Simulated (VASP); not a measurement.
A run of VASP 6.6.1:

File INCAR:

```
SYSTEM = TaC
PREC = Accurate
ENCUT = 520
EDIFF = 1E-6
ISMEAR = 0
SIGMA = 0.1
LREAL = .False.
LASPH = .True.
NELM = 120
ALGO = Normal
ISIF = 2
LWAVE = .False.
LCHARG = .False.
LDIPOL = .True.
IDIPOL = 3
DIPOL = 0.5 0.5 0.500
GGA = PE
NBANDS = 100
GGA_COMPAT = .False.
NELMDL = -8
```

Contents of KPOINTS:

```
regular mesh
0
Gamma
  11 5 1
  0 0 0
```

POSCAR

```
TaC
1.0
    3.1644852845      0.0000000000      0.0000000000
    0.0000000000      7.7513742456      0.0000000000
    0.0000000000      0.0000000000     24.1350821543
Ta C
11 11
Direct
    0.5000000000      0.6666666667      0.3107509621
    0.0000000000      0.3333333333      0.3486007697
    0.5000000000      0.0000000000      0.3864505773
    0.0000000000      0.6666666667      0.4243003848
    0.5000000000      0.3333333333      0.4621501924
    0.0000000000      0.0000000000      0.5000000000
    0.5000000000      0.6666666667      0.5378498076
    0.0000000000      0.3333333333      0.5756996152
    0.5000000000      0.0000000000      0.6135494227
    0.0000000000      0.6666666667      0.6513992303
    0.5000000000      0.3333333333      0.6892490379
    0.5000000000      0.1666666667      0.3107509621
    0.0000000000      0.8333333333      0.3486007697
    0.5000000000      0.5000000000      0.3864505773
    0.0000000000      0.1666666667      0.4243003848
    0.5000000000      0.8333333333      0.4621501924
    0.0000000000      0.5000000000      0.5000000000
    0.5000000000      0.1666666667      0.5378498076
    0.0000000000      0.8333333333      0.5756996152
    0.5000000000      0.5000000000      0.6135494227
    0.0000000000      0.1666666667      0.6513992303
    0.5000000000      0.8333333333      0.6892490379
```

Potentials or basis: VASP PAW PBE potentials, release 64 (Ta_pv, C).

Launch:

```console
$ cat potpaw_PBE.64/Ta_pv/POTCAR potpaw_PBE.64/C/POTCAR > POTCAR
$ mpirun -np 1 vasp_std > vasp.out
```

Hardware: 1 thread of Oxide Virtual Turin-like Processor (shared host).

Problem. How long does it take, and how much memory?

Solution. Run time: 61 min on 1 thread of Oxide Virtual Turin-like Processor, with other jobs on the host, peak memory 0.97 GiB. Counts: scf iterations 32, k points 18.
